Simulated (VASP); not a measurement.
Here is a VASP 6.6.1 calculation.

INCAR

```
ALGO = Normal ; EDIFF = 1E-6
ENCUT = 520 ; GGA = PE
GGA_COMPAT = False ; ISIF = 2
ISMEAR = -1 ; IVDW = 12
LASPH = True ; LCHARG = True
LELF = True ; LREAL = Auto
LVHAR = True ; LWAVE = False
NBANDS = 71 ; NELM = 120
PREC = Accurate ; SIGMA = 0.05
```

File KPOINTS:

```
k-points
0
Gamma
  1 1 1
```

Contents of POSCAR:

```
H20SO12
1.0
    7.2048320000      0.0000000000      0.0000000000
    0.0000000000      7.2048320000      0.0000000000
    0.0000000000      0.0000000000      7.2048320000
O H S
12 20 1
Direct
    0.4406487202      0.4372065858      0.4851743941
    0.9586483071      0.4925583275      0.9734300536
   -0.0192093306      0.4388721347      0.3934859272
    0.5181800214      0.0204446127      1.1150711078
    0.2341484160      0.8378682529      0.4065604861
    0.8674456254      0.0635268109      0.2995767285
    0.1837794414      0.2056536502      1.1505611789
    0.1263041248      0.8436837944      0.8957738362
    0.7022648134      0.1670267954      0.6931181740
    0.6796272279      0.6740060004      0.2334544372
    0.7752297347      0.7710242237      0.5990979387
    0.4926554845      0.7644730647      0.7897616488
    0.3050452807      0.4367763190      0.4769715657
    0.4877282357      0.5132388930      0.3741794396
    1.0143609178      0.6171552647      0.9563581774
    0.9471282606      0.4333897029      0.8484306088
    0.0116588423      0.4794976482      0.5209836954
   -0.0441509254      0.5610817851      0.3394805042
    0.5590831264      0.0862337942      1.0125565731
    0.3941521468      0.0789331382      1.1409148749
    0.2200190095      0.7529391386      0.3011451204
    0.1015152054      0.9094590963      0.4283097788
    0.7673738957      0.1458882039      0.3386893685
    0.8266535569     -0.0605149433      0.3237549467
    0.1249578061      0.1446390422      1.2489673597
    0.1350066178      0.3254066160      1.1322956594
    0.2665988603      0.8325384964      0.8843093080
    0.1244720210      0.9410351275      0.9777882399
    0.8087350267      0.1227370742      0.6286059134
    0.6510769439      0.2575216188      0.5907285555
    0.6261908675      0.7673461366      0.1579634334
    0.7659026609      0.5951006214      0.1640288073
    0.5730182189      0.8047515889      0.6088552793
```

Potentials or basis: VASP PAW PBE potentials, release 64 (O, H, S).

Launch:

```sh
$ cat potpaw_PBE.64/O/POTCAR potpaw_PBE.64/H/POTCAR potpaw_PBE.64/S/POTCAR > POTCAR
$ mpirun -np 1 vasp_gam > vasp.out
```

(1) Estimate the largest force.

(2) Predict the band gap on the k mesh.

(3) Predict the pressure.

(4) Predict the dispersion energy per atom.

Results:

(1) 3.894 eV/Å.

(2) 2.85 eV.

(3) -0.2 GPa.

(4) -0.038 eV.

Caveat: the k points lie up to 0.87 Å⁻¹ apart; the atoms stand as in a frame of molecular dynamics.

Run time: the PBE+D3(BJ) single point behind this (33 atoms in its input) took 65 s of wall time on one MPI rank of Intel Xeon 8481C. The host was shared, so the time is rough.
